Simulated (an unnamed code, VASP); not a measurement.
**W: VASP beside the unnamed code**

The input INCAR:

```
  PREC = Accurate
  ENCUT = 520
  EDIFF = 1E-7
  ISMEAR = 0
  SIGMA = 0.15
  LREAL = F
  LASPH = T
  NELM = 60
  ALGO = Fast
  ISIF = 2
  LWAVE = F
  LCHARG = F
  NBANDS = 13
```

Contents of KPOINTS:

```
Automatic mesh
0
Gamma
  22 22 22
```

The input POSCAR:

```
W
1.0
   -0.7453718537      1.7546175935      1.7546175935
    1.7546175935     -0.7453718537      1.7546175935
    1.7546175935      1.7546175935     -0.7453718537
W
1
Direct
    0.0000000000      0.0000000000      0.0000000000
```

Input for the unnamed code:

```yaml
crystal:
  lattice:
    - [-0.7453718537, 1.7546175935, 1.7546175935]
    - [1.7546175935, -0.7453718537, 1.7546175935]
    - [1.7546175935, 1.7546175935, -0.7453718537]
  atoms:
    - { symbol: W, position: [0.0, 0.0, 0.0] }
basis:
  ecutwfc: 420
kpoints:
  mp_grid: { grid: [22, 22, 22] }
hamiltonian:
  xc: lda
  pseudopotentials: { kind: paw, paw: { folder: soft_1 } }
scf:
  occupations: { method: gaussian, width: 0.15 }
output:
  forces: true
  stress: true
  eigenvalues: true
```

Alike in both runs: task single point; functional LDA; k mesh 22 × 22 × 22; occupations gaussian, width 0.15 eV; no spin polarisation.

|  | VASP | unnamed code |
| --- | --- | --- |
| version | VASP 6.6.1 | unnamed code |
| potentials or method | VASP PAW LDA potentials, release 64 (W_sv) | scalar-relativistic, plane waves, PAW |
| plane-wave cutoff (eV) | 520 | 420 |
| valence electrons in the cell | 14 | 14 |

VASP gave:

* gap on the k mesh at the Fermi level (eV): none
* pressure (GPa): 2.2
* traceless stress, the component that is largest in VASP (GPa): 6.90

Question: Which values does the unnamed code return?

Answer: gap on the k mesh at the Fermi level (eV): none; pressure (GPa): 0.6; traceless stress, the component that is largest in VASP (GPa): 6.80.

The unnamed code warns that its potentials were made for another functional, while VASP's fit it. LDA's correlation is that of Perdew and Zunger in VASP and of Perdew and Wang (1992) in the unnamed code. A gap of «none» marks a metal or a gap that the smearing closes.

Spin-orbit coupling is off throughout.

Cost of the runs:

- unnamed code: 13 s of wall time on 1 thread of an Arm Neoverse V1, started by `dft run input.yaml --threads 1 --pin off --max-ram 2048MiB --backend cpu --events-out ev --progress --plain --runs-dir out`.

Each time is that of a single run on a host shared with other jobs, which can slow it. A run may also have computed things that aren't shown. The unnamed code was a development build.
